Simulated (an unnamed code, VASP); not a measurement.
**Ir in VASP and in the unnamed code**

```
CELL_PARAMETERS angstrom
-1.52978 1.52978 1.52978
1.52978 -1.52978 1.52978
1.52978 1.52978 -1.52978
ATOMIC_POSITIONS crystal
Ir 0.00000 0.00000 0.00000
```

Alike in both runs: task relaxation of cell and atoms; functional LDA; k mesh 16 × 16 × 16; occupations fermi-dirac, width 0.15 eV; no spin polarisation.

|  | VASP | unnamed code |
| --- | --- | --- |
| version | VASP 6.6.1 | unnamed code |
| potentials or method | VASP PAW LDA potentials, release 64 (Ir), cutoff 500 eV | scalar-relativistic, plane waves, PAW |
| valence electrons in the cell | 9 | 17 |

The unnamed code gave:

```
gap on the k mesh at the Fermi level, each at its own relaxed structure (eV) : none
relaxed volume (Å³/atom)                                                     : 14.36
relaxed cell length with the largest relative difference (Å)                 : 2.652
```

Question: What did VASP give for the same quantities?

Answer: gap on the k mesh at the Fermi level, each at its own relaxed structure (eV): none; relaxed volume (Å³/atom): 14.45; relaxed cell length with the largest relative difference (Å): 2.658.

LDA's correlation is that of Perdew and Zunger in VASP and of Perdew and Wang (1992) in the unnamed code. A gap of «none» marks a metal or a gap that the smearing closes. VASP's potentials hold 9 valence electrons a cell and the unnamed code's 17, so a difference there can come from the potentials and not from the codes.

Spin-orbit coupling is off throughout.

How long it took:

- unnamed code: 19 s of wall time on 2 threads of an Intel Xeon at 2.6 GHz (Ice Lake), started by `dft run input.yaml --threads 2 --pin off --max-ram 6144MiB --backend cpu --events-out ev --progress --plain --runs-dir out`.

Each time is that of a single run on a shared host, so it is rough. The unnamed code's time covers its whole relaxation, of 5 steps. The unnamed code was a development build.
